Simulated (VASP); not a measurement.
# ErBRh (P-6m2) in VASP: further runs

ErBRh is run at these levels: PBE; tasks: single point.

Everything below comes from runs of VASP 6.6.1. Logs are shortened: lines on timing, memory, paths and dates and some standing lists are left out, and cuts for length are marked.

**1. The cell of the first run**

Symmetry: P-6m2, No. 187, hexagonal system. The conventional cell has a = 3.625 Å, b = 3.625 Å, c = 3.993 Å, α = 90.00°, β = 90.00°, γ = 120.00°. Er (site symmetry -6m2) has 6 Rh at 2.89 Å and 6 B at 2.89 Å and 6 Er at 3.62 Å within 3.8 Å. B (site symmetry -6m2) has 3 Rh at 2.09 Å and 6 Er at 2.89 Å within 2.9 Å. Rh (site symmetry -6m2) has 3 B at 2.09 Å and 6 Er at 2.89 Å within 2.9 Å.

The cell was generated, and may not be a known phase.

**2. Single point, PBE**

Contents of INCAR:

```
PREC     = Accurate       # precision mode
ENCUT    = 690            # plane-wave cutoff, eV
EDIFF    = 1E-6           # SCF threshold, eV
ISMEAR   = 0              # smearing method
SIGMA    = 0.1            # smearing width, eV
LREAL    = F              # projectors in reciprocal space
LASPH    = T              # aspherical terms in the spheres
NELM     = 300            # most SCF steps
ALGO     = All            # electronic algorithm
ISIF     = 2              # what is computed and relaxed
LWAVE    = F              # write WAVECAR
LCHARG   = F              # write CHGCAR
GGA      = PE             # functional
NBANDS   = 27             # bands
GGA_COMPAT= F            
LMAXMIX  = 6              # l up to which the mixer works
ISEARCH  = 1            
KPAR     = 4
```

Contents of KPOINTS:

```
Automatic mesh
0
Gamma
  6 6 4
```

Contents of POSCAR:

```
ErBRh
1.0
    3.6248019300      0.0000000000      0.0000000000
   -1.8124009700      3.1391705600      0.0000000000
    0.0000000000      0.0000000000      3.9934172100
Er B Rh
1 1 1
Direct
    0.6666666700      0.3333333300      0.0000000000
    0.0000000000      0.0000000000      0.5000000000
    0.3333333300      0.6666666700      0.5000000000
```

Potentials or basis: VASP PAW PBE potentials, release 64 (Er, B, Rh_pv).

The run is started by

```console
cat potpaw_PBE.64/Er/POTCAR potpaw_PBE.64/B/POTCAR potpaw_PBE.64/Rh_pv/POTCAR > POTCAR
mpirun -np 4 vasp_std > vasp.out
```

OUTCAR:

```text
PREC = Accurate
   ENCUT = 690
   EDIFF = 1E-6
   ISMEAR = 0
   LREAL = F
   LASPH = T
   NELM = 300
   ISIF = 2
   GGA = PE

 ion  position               nearest neighbor table
   1  0.667  0.333  0.000-   3 2.89   3 2.89   2 2.89   2 2.89   3 2.89   3 2.89   2 2.89   2 2.89
                             2 2.89   2 2.89   3 2.89   3 2.89
   2  0.000  0.000  0.500-   3 2.09   3 2.09   3 2.09   1 2.89   1 2.89   1 2.89   1 2.89   1 2.89
                             1 2.89
   3  0.333  0.667  0.500-   2 2.09   2 2.09   2 2.09   1 2.89   1 2.89   1 2.89   1 2.89   1 2.89
                             1 2.89

  LATTYP: Found a hexagonal cell.
 ALAT       =     3.6248019300
 C/A-ratio  =     1.1016925303

  Lattice vectors:

 A1 = (   3.6248019300,   0.0000000000,   0.0000000000)
 A2 = (  -1.8124009700,   3.1391705600,   0.0000000000)
 A3 = (   0.0000000000,   0.0000000000,   3.9934172100)

Analysis of symmetry for initial positions (statically):
=====================================================================
 Subroutine PRICEL returns:
 Original cell was already a primitive cell.

 Routine SETGRP: Setting up the symmetry group for a
 hexagonal supercell.

 Subroutine GETGRP returns: Found 12 space group operations
 (whereof 12 operations were pure point group operations)
 out of a pool of 24 trial point group operations.

The static configuration has the point symmetry D_3h.

Analysis of symmetry for dynamics (positions and initial velocities):
=====================================================================
 Subroutine PRICEL returns:
 Original cell was already a primitive cell.

 Routine SETGRP: Setting up the symmetry group for a
 hexagonal supercell.

 Subroutine GETGRP returns: Found 12 space group operations
 (whereof 12 operations were pure point group operations)
 out of a pool of 24 trial point group operations.

The dynamic configuration has the point symmetry D_3h.

 Subroutine INISYM returns: Found 12 space group operations
 (whereof 12 operations are pure point group operations),
 and found     1 'primitive' translations

----------------------------------------------------------------------------------------

                                     Primitive cell

  volume of cell :      45.4406

  direct lattice vectors                    reciprocal lattice vectors
     3.624801930  0.000000000  0.000000000     0.275877143  0.159277743  0.000000000
    -1.812400970  3.139170560  0.000000000     0.000000000  0.318555485  0.000000000
     0.000000000  0.000000000  3.993417210     0.000000000  0.000000000  0.250412103

  length of vectors
     3.624801930  3.624801937  3.993417210     0.318555486  0.318555485  0.250412103

  position of ions in fractional coordinates (direct lattice)
     0.666666670  0.333333330  0.000000000
     0.000000000  0.000000000  0.500000000
     0.333333330  0.666666670  0.500000000

  ion indices of the primitive-cell ions
   primitive index   ion index
                 1           1
                 2           2
                 3           3

----------------------------------------------------------------------------------------

 KPOINTS: Automatic mesh

Automatic generation of k-mesh.
 Grid dimensions read from file:
 generate k-points for:    6    6    4

 Generating k-lattice:

  Cartesian coordinates                     Fractional coordinates (reciprocal lattice)
     0.045979524  0.026546290  0.000000000     0.166666667  0.000000000  0.000000000
     0.000000000  0.053092581  0.000000000     0.000000000  0.166666667  0.000000000
     0.000000000  0.000000000  0.062603026     0.000000000  0.000000000  0.250000000

  Length of vectors
     0.053092581  0.053092581  0.062603026

  Shift w.r.t. Gamma in fractional coordinates (k-lattice)
     0.000000000  0.000000000  0.000000000

 Subroutine IBZKPT returns following result:
 ===========================================

 Found     21 irreducible k-points:

 Following reciprocal coordinates:
            Coordinates               Weight
  0.000000  0.000000  0.000000      1.000000
  0.166667  0.000000  0.000000      6.000000
  0.333333 -0.000000  0.000000      6.000000
  0.500000  0.000000  0.000000      3.000000
  0.166667  0.166667  0.000000      6.000000
  0.333333  0.166667  0.000000     12.000000
[... 13 lines left out ...]
  0.333333  0.166667  0.500000     12.000000
  0.333333  0.333333  0.500000      2.000000
   k-points           NKPTS =     21   k-points in BZ     NKDIM =     21   number of bands    NBANDS=     27
   number of dos      NEDOS =    301   number of ions     NIONS =      3
   total plane-waves  NPLWV =  36864
   dimension x,y,z NGX =    32 NGY =   32 NGZ =   36
   dimension x,y,z NGXF=    64 NGYF=   64 NGZF=   72
   ions per type =               1   1   1
   NGX,Y,Z   is equivalent  to a cutoff of  14.68, 14.68, 14.99 a.u.
   NGXF,Y,Z  is equivalent  to a cutoff of  29.35, 29.35, 29.97 a.u.
 SYSTEM =  unknown system
   PREC   = accura    normal or accurate (medium, high low for compatibility)
   ISTART =      0    job   : 0-new  1-cont  2-samecut
   ICHARG =      2    charge: 1-file 2-atom 10-const
   ISPIN  =      1    spin polarized calculation?
   LNONCOLLINEAR =      F non collinear calculations
   LSORBIT =      F    spin-orbit coupling
   LASPH  =      T    aspherical Exc in radial PAW
   ENCUT  =  690.0 eV  50.71 Ry    7.12 a.u.   7.76  7.76  8.55*2*pi/ulx,y,z
   NELM   =    300;   NELMIN=  2; NELMDL= -5     # of ELM steps
   EDIFF  = 0.1E-05   stopping-criterion for ELM
   LREAL  =      F    real-space projection
   EDIFFG = 0.1E-04   stopping-criterion for IOM
   NSW    =      0    number of steps for IOM
   IBRION =     -1    ionic relax: 0-MD 1-quasi-New 2-CG
   NFREE  =      0    steps in history (QN), initial steepest desc. (CG)
   ISIF   =      2    stress and relaxation
   ISYM   =      2    0-nonsym 1-usesym 2-fastsym
   POTIM  = 0.5000    time-step for ionic-motion
   TEBEG  =    0.0;   TEEND  =   0.0 temperature during run
   PSTRESS=    0.0 pullay stress
   NELECT =      40.0000    total number of electrons
   NUPDOWN=      -1.0000    fix difference up-down
   EMIN   =  10.00;   EMAX   =-10.00  energy-range for DOS
   EFERMI =   0.00;   METHOD = LEGACY
   ISMEAR =     0;   SIGMA  =   0.10  broadening in eV -4-tet -1-fermi 0-gaus
   EFERMI_NEDOS =   21; number of points for ismear=-14 and -15
   IALGO  =     58    algorithm
   IMIX   =      4    mixing-type and parameters
     AMIX     =   0.40;   BMIX     =  1.00
     AMIX_MAG =   1.60;   BMIX_MAG =  1.00
  volume/ion in A,a.u.               =      15.15       102.22
  Fermi-wavevector in a.u.,A,eV,Ry     =   1.568966  2.964916 33.492841  2.461654
  Thomas-Fermi vector in A             =   2.670919
   LORBIT       =      0    0 simple, 1 ext, 2 COOP (PROOUT), +10 PAW based schemes
   GGA     = PE    functional components
   LHFCALC =     F    Hartree Fock is set to
   AEXX    =    0.0000 exact exchange contribution
   IVDW    =     0    specifies the selected vdW correction
   LEPSILON=     F    determine dielectric tensor
   LRPA    =     F    only Hartree local field effects (RPA)
 non-spin polarized calculation
 Gauss-broadening in eV      SIGMA  =   0.10
  energy-cutoff  :      690.00
  volume of cell :       45.44
 maximum number of plane-waves:      1902
 NGX is ok and might be reduce to    32

 number of electron      40.0000004 magnetization

 Free energy of the ion-electron system (eV)
  ---------------------------------------------------
  ext. energy  EPLUGINS =         0.00000000
  ---------------------------------------------------
  free energy    TOTEN  =       -19.30006355 eV

  energy without entropy =      -19.16542097  energy(sigma->0) =      -19.23274226

 E-fermi :   6.3581     XC(G=0): -12.1765

 val. band max:        6.3571983257   @ k =   0.5000   0.0000   0.5000
 cond. band min:       6.3612729735   @ k =   0.0000   0.0000   0.5000
 fundamental gap:      0.0040746478
 Fermi energy:         6.3580702084

 k-point     1 :       0.0000    0.0000    0.0000
  band No.  band energies     occupation
      1     -41.4577      2.00000
      2     -40.4717      2.00000
      3     -40.4717      2.00000
      4     -40.2056      2.00000
      5     -15.8024      2.00000
      6     -15.6483      2.00000
[... 19 lines left out ...]
     26      12.1542      0.00000
     27      12.9846      0.00000

 k-point     2 :       0.1667    0.0000    0.0000
  band No.  band energies     occupation
      1     -41.4557      2.00000
      2     -40.4736      2.00000
      3     -40.4734      2.00000
      4     -40.2048      2.00000
      5     -15.7929      2.00000
      6     -15.7681      2.00000
[... 19 lines left out ...]
     26      12.7635      0.00000
     27      13.0518      0.00000

 k-point     3 :       0.3333   -0.0000    0.0000
  band No.  band energies     occupation
      1     -41.4519      2.00000
      2     -40.4773      2.00000
      3     -40.4766      2.00000
      4     -40.2030      2.00000
      5     -15.9965      2.00000
      6     -15.7735      2.00000
[... 19 lines left out ...]
     26      12.8387      0.00000
     27      13.1124      0.00000

 k-point     4 :       0.5000    0.0000    0.0000
  band No.  band energies     occupation
      1     -41.4501      2.00000
      2     -40.4792      2.00000
      3     -40.4781      2.00000
      4     -40.2022      2.00000
      5     -16.1056      2.00000
      6     -15.7636      2.00000
[... 19 lines left out ...]
     26      12.9961      0.00000
     27      13.5888      0.00000

 k-point     5 :       0.1667    0.1667    0.0000
  band No.  band energies     occupation
      1     -41.4528      2.00000
      2     -40.4794      2.00000
      3     -40.4729      2.00000
      4     -40.2035      2.00000
      5     -15.9183      2.00000
      6     -15.7783      2.00000
[... 19 lines left out ...]
     26      12.0424      0.00000
     27      13.6969      0.00000

 k-point     6 :       0.3333    0.1667    0.0000
  band No.  band energies     occupation
      1     -41.4500      2.00000
      2     -40.4852      2.00000
      3     -40.4722      2.00000
      4     -40.2021      2.00000
      5     -16.0467      2.00000
      6     -15.8071      2.00000
[... 354 lines left out ...]
      1     -41.4339      2.00000
      2     -40.4960      2.00000
      3     -40.4786      2.00000
      4     -40.2034      2.00000
      5     -16.0627      2.00000
      6     -15.8792      2.00000
[... 19 lines left out ...]
     26      13.6324      0.00000
     27      14.2331      0.00000

 k-point    19 :       0.1667    0.1667    0.5000
  band No.  band energies     occupation
      1     -41.4507      2.00000
      2     -40.4857      2.00000
      3     -40.4770      2.00000
      4     -40.1948      2.00000
      5     -15.9246      2.00000
      6     -15.8894      2.00000
[... 19 lines left out ...]
     26      12.6385      0.00000
     27      13.7328      0.00000

 k-point    20 :       0.3333    0.1667    0.5000
  band No.  band energies     occupation
      1     -41.4339      2.00000
      2     -40.4931      2.00000
      3     -40.4816      2.00000
      4     -40.2034      2.00000
      5     -16.0121      2.00000
      6     -15.8795      2.00000
[... 19 lines left out ...]
     26      13.9692      0.00000
     27      14.0542      0.00000

 k-point    21 :       0.3333    0.3333    0.5000
  band No.  band energies     occupation
      1     -41.4283      2.00000
      2     -40.4900      2.00000
      3     -40.4888      2.00000
      4     -40.2063      2.00000
      5     -15.9613      2.00000
      6     -15.9224      2.00000
[... 19 lines left out ...]
     26      14.2236      0.00000
     27      14.6172      0.00000

------------------------ aborting loop because EDIFF is reached ----------------------------------------

  FORCE on cell =-STRESS in cart. coord.  units (eV):
  Direction    XX          YY          ZZ          XY          YZ          ZX
  --------------------------------------------------------------------------------------
  -------------------------------------------------------------------------------------
  Total        2.2798449      2.2798449      2.4773875     -0.0000000      0.0000000     -0.0000000
  in kB       80.3844441     80.3844444     87.3495442     -0.0000001      0.0000000     -0.0000000
  external PRESSURE =      82.7061442 kB  Pullay stress =       0.0000000 kB

 VOLUME and BASIS-vectors are now :
 -----------------------------------------------------------------------------
  energy-cutoff  :      690.00
  volume of cell :       45.44
      direct lattice vectors                 reciprocal lattice vectors
     3.624801930  0.000000000  0.000000000     0.275877143  0.159277743  0.000000000
    -1.812400970  3.139170560  0.000000000     0.000000000  0.318555485  0.000000000
     0.000000000  0.000000000  3.993417210     0.000000000  0.000000000  0.250412103

 POSITION                                       TOTAL-FORCE (eV/Angst)
 -----------------------------------------------------------------------------------
      1.81240      1.04639      0.00000         0.000000     -0.000000      0.000000
      0.00000      0.00000      1.99671        -0.000000      0.000000      0.000000
     -0.00000      2.09278      1.99671        -0.000000      0.000000      0.000000
 -----------------------------------------------------------------------------------
    total drift:                               -0.000036      0.000021      0.000000

  FREE ENERGIE OF THE ION-ELECTRON SYSTEM (eV)
  ---------------------------------------------------
  free  energy   TOTEN  =       -19.3000635523 eV

  energy  without entropy=      -19.1654200605  energy(sigma->0) =      -19.23274181
```

Run time: 1.8 min. Hardware: 4 MPI ranks of Intel Xeon Platinum 8559C (Emerald Rapids), shared host; peak memory 0.25 GiB.

What came out:

```yaml
Free_energy: -19.3001 eV
Pressure: 8.3 GPa
Band_gap_on_the_k_mesh: zero (bands 20 and 21 overlap by 0.08 eV)
```

Stress tensor (GPa, compression positive):
```
8.04 0.00 0.00
0.00 8.04 0.00
0.00 0.00 8.73
```

Caveat: the k points lie up to 0.39 Å⁻¹ apart; spin-orbit coupling is left out, which moves the levels of the heavy elements; semilocal functionals describe open f shells poorly, which spoils levels, moments and volumes. Spin polarisation is off, so any magnetic state and its effect on volume and gap are missing.

(Part 1 of 2 ends here.)
